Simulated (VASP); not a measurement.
Set up this calculation in VASP 6.6.1, as the native input.

```
Task                   : single point
Functional             : PBE
Potentials or basis    : VASP PAW PBE potentials, release 64 (Sb)
Cutoff                 : 520 eV
k mesh                 : 6 × 6 × 1
Occupations            : fermi-dirac, width 0.02 eV
Spin                   : no spin polarisation
Dipole correction      : yes
Further INCAR settings : ALGO = Normal; EDIFF = 1e-06; NBANDS = 18
```

The structure of Sb lies in POSCAR:

```
Sb
1.0
    5.1037682625      0.0000000000      0.0000000000
    0.0000000000      4.2188760407      0.0000000000
    0.0000000000      0.0000000000     29.0216962420
Sb
4
Direct
    0.0577054415      0.0000000000      0.3752020112
    0.4422945585      0.5000000000      0.3752020112
    0.5577054415      0.5000000000      0.2794806043
    0.9422945585      0.0000000000      0.2794806043
```

This cell differs from its parent crystal: strain -0.5%.

One way to write it, as run:

INCAR

```
PREC = Accurate
ENCUT = 520
EDIFF = 1E-6
ISMEAR = -1
SIGMA = 0.02
LREAL = False
LASPH = True
NELM = 60
ALGO = Normal
ISIF = 2
LWAVE = False
LCHARG = True
LDIPOL = True
IDIPOL = 3
DIPOL = 0.5 0.5 0.327
GGA = PE
LELF = True
LVHAR = True
LVACPOTAV = True
NBANDS = 18
```

KPOINTS

```
Automatic mesh
0
Gamma
  6 6 1
```

Potentials or basis: VASP PAW PBE potentials, release 64 (Sb).

The run is started by

```sh
$ cat potpaw_PBE.64/Sb/POTCAR > POTCAR
$ mpirun -np 1 vasp_std > vasp.out
```

It gave:

```yaml
Largest_force: 0.312 eV/Å
Band_gap_on_the_k_mesh: 0.49 eV, indirect (least direct gap 0.65 eV)
```

Caveat: the cell differs from its parent crystal (strain -0.5%); spin-orbit coupling is left out, which moves the levels of the heavy elements.

Run time: 2.2 min on 1 thread of Intel(R) Xeon(R) 6975P-C (Granite Rapids), with other jobs on the host, peak memory 0.64 GiB.
